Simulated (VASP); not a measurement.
# Li2ScS2 (P222_1) in VASP: single point with PBE

Aim: the single point of Li2ScS2 with PBE.

Everything below comes from runs of VASP 6.6.1. Logs are shortened: lines on timing, memory, paths and dates and some standing lists are left out, and cuts for length are marked.

**1. The cell of the first run**

Symmetry: P222_1, No. 17, orthorhombic system. The conventional cell has a = 3.978 Å, b = 6.817 Å, c = 7.787 Å, α = 90.00°, β = 90.00°, γ = 90.00°. Li (site symmetry 2) has 4 S at 2.61 to 2.64 Å and 2 Li at 3.30 to 3.51 Å within 3.6 Å. Within 3.6 Å of Li (site symmetry 2) lie 4 S at 2.49 to 2.61 Å and 4 Sc at 2.78 to 2.79 Å and 2 Li at 3.30 to 3.51 Å. Within 3.4 Å of Sc (site symmetry 2) lie 4 S at 2.58 Å and 4 Li at 2.78 to 2.79 Å. Within 3.3 Å of S (site symmetry 1) lie 4 Li at 2.49 to 2.64 Å and 2 Sc at 2.58 Å and 1 S at 3.29 Å.

The cell was generated, and may not be a known phase.

**2. Single point, PBE**

File INCAR:

```
SYSTEM = Li2ScS2
PREC = Accurate
ENCUT = 520
EDIFF = 1E-7
ISMEAR = 0
SIGMA = 0.2
LREAL = .FALSE.
LASPH = .TRUE.
NELM = 80
ALGO = Normal
ISIF = 2
LWAVE = .FALSE.
LCHARG = .TRUE.
GGA = PE
LELF = .TRUE.
LVHAR = .TRUE.
NBANDS = 40
```

File KPOINTS:

```
regular mesh
0
G
  4 3 3
  0 0 0
```

File POSCAR:

```
Li2ScS2
1.0
    3.9784647635      0.0000000000      0.0000000000
    0.0000000000      6.8165069257      0.0000000000
    0.0000000000      0.0000000000      7.7865818361
Li Sc S
4 2 4
Direct
    0.5000000000      0.5010977037      0.2500000000
    0.5000000000      0.4989022963      0.7500000000
    0.5000000000      0.0165804920      0.2500000000
    0.5000000000      0.9834195080      0.7500000000
   -0.0022383913      0.0000000000      0.0000000000
    1.0022383913      0.0000000000      0.5000000000
    0.4983324810      0.7585028604      0.0017115530
    0.5016675190      0.2414971396      0.5017115530
    0.5016675190      0.7585028604      0.4982884470
    0.4983324810      0.2414971396      0.9982884470
```

Potentials or basis: VASP PAW PBE potentials, release 64 (Li_sv, Sc_sv, S).

Started as:

```sh
cat potpaw_PBE.64/Li_sv/POTCAR potpaw_PBE.64/Sc_sv/POTCAR potpaw_PBE.64/S/POTCAR > POTCAR
mpirun -np 1 vasp_std > vasp.out
```

OUTCAR:

```text
SYSTEM = Li2ScS2
   PREC = Accurate
   ENCUT = 520
   EDIFF = 1E-7
   ISMEAR = 0
   LREAL = .FALSE.
   LASPH = .TRUE.
   NELM = 80
   ISIF = 2
   GGA = PE

 ion  position               nearest neighbor table
   1  0.500  0.501  0.250-   7 2.61   9 2.61   8 2.64  10 2.64
   2  0.500  0.499  0.750-   8 2.61  10 2.61   9 2.64   7 2.64
   3  0.500  0.017  0.250-   8 2.49  10 2.49   9 2.61   7 2.61   5 2.78   6 2.78   6 2.79   5 2.79

   4  0.500  0.983  0.750-   7 2.49   9 2.49   8 2.61  10 2.61   5 2.78   6 2.78   6 2.79   5 2.79

   5  0.998  0.000  0.000-   7 2.58  10 2.58   7 2.58  10 2.58   3 2.78   4 2.78   3 2.79   4 2.79

   6  0.002  0.000  0.500-   8 2.58   9 2.58   8 2.58   9 2.58   3 2.78   4 2.78   3 2.79   4 2.79

   7  0.498  0.759  0.002-   4 2.49   5 2.58   5 2.58   1 2.61   3 2.61   2 2.64
   8  0.502  0.241  0.502-   3 2.49   6 2.58   6 2.58   2 2.61   4 2.61   1 2.64
   9  0.502  0.759  0.498-   4 2.49   6 2.58   6 2.58   1 2.61   3 2.61   2 2.64
  10  0.498  0.241  0.998-   3 2.49   5 2.58   5 2.58   2 2.61   4 2.61   1 2.64

  LATTYP: Found a simple orthorhombic cell.
 ALAT       =     3.9784647635
 B/A-ratio  =     1.7133510866
 C/A-ratio  =     1.9571825563

  Lattice vectors:

 A1 = (   3.9784647635,   0.0000000000,   0.0000000000)
 A2 = (   0.0000000000,   6.8165069257,   0.0000000000)
 A3 = (   0.0000000000,   0.0000000000,   7.7865818361)

Analysis of symmetry for initial positions (statically):
=====================================================================
 Subroutine PRICEL returns:
 Original cell was already a primitive cell.

 Routine SETGRP: Setting up the symmetry group for a
 simple orthorhombic supercell.

 Subroutine GETGRP returns: Found  4 space group operations
 (whereof  2 operations were pure point group operations)
 out of a pool of  8 trial point group operations.

The static configuration has the point symmetry C_2 .
 The point group associated with its full space group is D_2 .

Analysis of symmetry for dynamics (positions and initial velocities):
=====================================================================
 Subroutine PRICEL returns:
 Original cell was already a primitive cell.

 Routine SETGRP: Setting up the symmetry group for a
 simple orthorhombic supercell.

 Subroutine GETGRP returns: Found  4 space group operations
 (whereof  2 operations were pure point group operations)
 out of a pool of  8 trial point group operations.

The dynamic configuration has the point symmetry C_2 .
 The point group associated with its full space group is D_2 .

 Subroutine INISYM returns: Found  4 space group operations
 (whereof  2 operations are pure point group operations),
 and found     1 'primitive' translations

----------------------------------------------------------------------------------------

                                     Primitive cell

  volume of cell :     211.1661

  direct lattice vectors                    reciprocal lattice vectors
     3.978464763  0.000000000  0.000000000     0.251353238  0.000000000  0.000000000
     0.000000000  6.816506926  0.000000000     0.000000000  0.146702704  0.000000000
     0.000000000  0.000000000  7.786581836     0.000000000  0.000000000  0.128426057

  length of vectors
     3.978464763  6.816506926  7.786581836     0.251353238  0.146702704  0.128426057

  position of ions in fractional coordinates (direct lattice)
     0.500000000  0.501097704  0.250000000
     0.500000000  0.498902296  0.750000000
     0.500000000  0.016580492  0.250000000
     0.500000000  0.983419508  0.750000000
     0.997761609  0.000000000  0.000000000
     0.002238391  0.000000000  0.500000000
     0.498332481  0.758502860  0.001711553
     0.501667519  0.241497140  0.501711553
     0.501667519  0.758502860  0.498288447
     0.498332481  0.241497140  0.998288447

  ion indices of the primitive-cell ions
   primitive index   ion index
                 1           1
                 2           2
                 3           3
                 4           4
                 5           5
                 6           6
                 7           7
                 8           8
                 9           9
                10          10

----------------------------------------------------------------------------------------

 KPOINTS: regular mesh

Automatic generation of k-mesh.
 Grid dimensions read from file:
 generate k-points for:    4    3    3

 Generating k-lattice:

  Cartesian coordinates                     Fractional coordinates (reciprocal lattice)
     0.062838309  0.000000000  0.000000000     0.250000000  0.000000000  0.000000000
     0.000000000  0.048900901  0.000000000     0.000000000  0.333333333  0.000000000
     0.000000000  0.000000000  0.042808686     0.000000000  0.000000000  0.333333333

  Length of vectors
     0.062838309  0.048900901  0.042808686

  Shift w.r.t. Gamma in fractional coordinates (k-lattice)
     0.000000000  0.000000000  0.000000000

 Subroutine IBZKPT returns following result:
 ===========================================

 Found     12 irreducible k-points:

 Following reciprocal coordinates:
            Coordinates               Weight
  0.000000  0.000000  0.000000      1.000000
  0.250000  0.000000  0.000000      2.000000
  0.500000  0.000000  0.000000      1.000000
  0.000000  0.333333  0.000000      2.000000
  0.250000  0.333333  0.000000      4.000000
  0.500000  0.333333  0.000000      2.000000
  0.000000  0.000000  0.333333      2.000000
  0.250000  0.000000  0.333333      4.000000
  0.500000  0.000000  0.333333      2.000000
  0.000000  0.333333  0.333333      4.000000
  0.250000  0.333333  0.333333      8.000000
  0.500000  0.333333  0.333333      4.000000
   k-points           NKPTS =     12   k-points in BZ     NKDIM =     12   number of bands    NBANDS=     40
   number of dos      NEDOS =    301   number of ions     NIONS =     10
   total plane-waves  NPLWV =  97200
   dimension x,y,z NGX =    30 NGY =   54 NGZ =   60
   dimension x,y,z NGXF=    60 NGYF=  108 NGZF=  120
   ions per type =               4   2   4
   NGX,Y,Z   is equivalent  to a cutoff of  12.54, 13.17, 12.81 a.u.
   NGXF,Y,Z  is equivalent  to a cutoff of  25.07, 26.34, 25.62 a.u.
 SYSTEM =  Li2ScS2
   PREC   = accura    normal or accurate (medium, high low for compatibility)
   ISTART =      0    job   : 0-new  1-cont  2-samecut
   ICHARG =      2    charge: 1-file 2-atom 10-const
   ISPIN  =      1    spin polarized calculation?
   LNONCOLLINEAR =      F non collinear calculations
   LSORBIT =      F    spin-orbit coupling
   LASPH  =      T    aspherical Exc in radial PAW
   ENCUT  =  520.0 eV  38.22 Ry    6.18 a.u.   7.40 12.67 14.48*2*pi/ulx,y,z
   NELM   =     80;   NELMIN=  2; NELMDL= -5     # of ELM steps
   EDIFF  = 0.1E-06   stopping-criterion for ELM
   LREAL  =      F    real-space projection
   EDIFFG = 0.1E-05   stopping-criterion for IOM
   NSW    =      0    number of steps for IOM
   IBRION =     -1    ionic relax: 0-MD 1-quasi-New 2-CG
   NFREE  =      0    steps in history (QN), initial steepest desc. (CG)
   ISIF   =      2    stress and relaxation
   ISYM   =      2    0-nonsym 1-usesym 2-fastsym
   POTIM  = 0.5000    time-step for ionic-motion
   TEBEG  =    0.0;   TEEND  =   0.0 temperature during run
   PSTRESS=    0.0 pullay stress
   NELECT =      58.0000    total number of electrons
   NUPDOWN=      -1.0000    fix difference up-down
   EMIN   =  10.00;   EMAX   =-10.00  energy-range for DOS
   EFERMI =   0.00;   METHOD = LEGACY
   ISMEAR =     0;   SIGMA  =   0.20  broadening in eV -4-tet -1-fermi 0-gaus
   EFERMI_NEDOS =   21; number of points for ismear=-14 and -15
   IALGO  =     38    algorithm
   IMIX   =      4    mixing-type and parameters
     AMIX     =   0.40;   BMIX     =  1.00
     AMIX_MAG =   1.60;   BMIX_MAG =  1.00
  volume/ion in A,a.u.               =      21.12       142.50
  Fermi-wavevector in a.u.,A,eV,Ry     =   1.064166  2.010982 15.407910  1.132449
  Thomas-Fermi vector in A             =   2.199675
   LORBIT       =      0    0 simple, 1 ext, 2 COOP (PROOUT), +10 PAW based schemes
   GGA     = PE    functional components
   LHFCALC =     F    Hartree Fock is set to
   AEXX    =    0.0000 exact exchange contribution
   IVDW    =     0    specifies the selected vdW correction
   LEPSILON=     F    determine dielectric tensor
   LRPA    =     F    only Hartree local field effects (RPA)
 non-spin polarized calculation
 Gauss-broadening in eV      SIGMA  =   0.20
  energy-cutoff  :      520.00
  volume of cell :      211.17
 maximum number of plane-waves:      5751
 NGX is ok and might be reduce to    30

 number of electron      57.9999982 magnetization

 Free energy of the ion-electron system (eV)
  ---------------------------------------------------
  ext. energy  EPLUGINS =         0.00000000
  ---------------------------------------------------
  free energy    TOTEN  =       -47.93751669 eV

  energy without entropy =      -47.89471028  energy(sigma->0) =      -47.91611348

 E-fermi :   2.7525     XC(G=0):  -8.2481

 val. band max:        2.6500447211   @ k =   0.0000   0.3333   0.3333
 cond. band min:       2.7973832136   @ k =   0.5000   0.0000   0.3333
 fundamental gap:      0.1473384925
 Fermi energy:         2.7525289006

 k-point     1 :       0.0000    0.0000    0.0000
  band No.  band energies     occupation
      1     -47.1063      2.00000
      2     -47.1040      2.00000
      3     -43.9299      2.00000
      4     -43.9295      2.00000
      5     -43.4014      2.00000
      6     -43.4011      2.00000
[... 32 lines left out ...]
     39       6.1687      0.00000
     40       6.8544      0.00000

 k-point     2 :       0.2500    0.0000    0.0000
  band No.  band energies     occupation
      1     -47.1051      2.00000
      2     -47.1030      2.00000
      3     -43.9297      2.00000
      4     -43.9294      2.00000
      5     -43.4014      2.00000
      6     -43.4012      2.00000
[... 423 lines left out ...]
  band No.  band energies     occupation
      1     -47.1034      2.00000
      2     -47.1025      2.00000
      3     -43.9296      2.00000
      4     -43.9294      2.00000
      5     -43.4015      2.00000
      6     -43.4012      2.00000
[... 32 lines left out ...]
     39       6.4153      0.00000
     40       6.4505      0.00000

------------------------ aborting loop because EDIFF is reached ----------------------------------------

  FORCE on cell =-STRESS in cart. coord.  units (eV):
  Direction    XX          YY          ZZ          XY          YZ          ZX
  --------------------------------------------------------------------------------------
  -------------------------------------------------------------------------------------
  Total       -0.1109742     -0.0508016      0.5384002      0.0000000      0.0000000      0.0000000
  in kB       -0.8419931     -0.3854464      4.0849948      0.0000000      0.0000000      0.0000000
  external PRESSURE =       0.9525185 kB  Pullay stress =       0.0000000 kB

 VOLUME and BASIS-vectors are now :
 -----------------------------------------------------------------------------
  energy-cutoff  :      520.00
  volume of cell :      211.17
      direct lattice vectors                 reciprocal lattice vectors
     3.978464763  0.000000000  0.000000000     0.251353238  0.000000000  0.000000000
     0.000000000  6.816506926  0.000000000     0.000000000  0.146702704  0.000000000
     0.000000000  0.000000000  7.786581836     0.000000000  0.000000000  0.128426057

 POSITION                                       TOTAL-FORCE (eV/Angst)
 -----------------------------------------------------------------------------------
      1.98923      3.41574      1.94665         0.000000      0.007488      0.000000
      1.98923      3.40077      5.83994         0.000000     -0.007488      0.000000
      1.98923      0.11302      1.94665         0.000000     -0.046937     -0.000000
      1.98923      6.70349      5.83994         0.000000      0.046937      0.000000
      3.96956      0.00000      0.00000         0.041785      0.000000      0.000000
      0.00891      0.00000      3.89329        -0.041785      0.000000      0.000000
      1.98260      5.17034      0.01333        -0.002162      0.015519      0.021508
      1.99587      1.64617      3.90662         0.002162     -0.015519      0.021508
      1.99587      5.17034      3.87996         0.002162      0.015519     -0.021508
      1.98260      1.64617      7.77325        -0.002162     -0.015519     -0.021508
 -----------------------------------------------------------------------------------
    total drift:                               -0.000000     -0.000000      0.000000

  FREE ENERGIE OF THE ION-ELECTRON SYSTEM (eV)
  ---------------------------------------------------
  free  energy   TOTEN  =       -47.9375166867 eV

  energy  without entropy=      -47.8947102797  energy(sigma->0) =      -47.91611348
```

Run time: 1.9 min. Hardware: 1 thread of Intel Xeon Platinum 8488C (Sapphire Rapids), shared host; peak memory 0.33 GiB.

Results:

```
Free energy            : -47.9375 eV
Largest force          : 0.047 eV/Å
Band gap on the k mesh : 0.15 eV
```

Forces in eV/Å, atoms in the order of the input:
```
Li   0.000  0.007  0.000
Li   0.000 -0.007  0.000
Li   0.000 -0.047  0.000
Li   0.000  0.047  0.000
Sc   0.042  0.000  0.000
Sc  -0.042  0.000  0.000
S   -0.002  0.016  0.022
S    0.002 -0.016  0.022
S    0.002  0.016 -0.022
S   -0.002 -0.016 -0.022
```

Levels at points of the mesh, in eV from the valence-band top:
| k point | band 26 | band 27 | band 28 | band 29 | band 30 | band 31 | band 32 | band 33 |
| --- | --- | --- | --- | --- | --- | --- | --- | --- |
| (0.00, 0.00, 0.00) | -1.66 | -0.96 | -0.76 | -0.62 | 0.72 | 1.45 | 1.50 | 1.88 |
| (0.50, 0.00, 0.00) | -1.61 | -1.35 | -1.22 | -0.50 | 0.38 | 0.85 | 1.40 | 1.78 |

Caveat: the cutoff is under 1.25 times the usual one of these potentials, so pressure, stress and relaxed cells hold a basis-set (Pulay) error. A k mesh can miss the band edges.
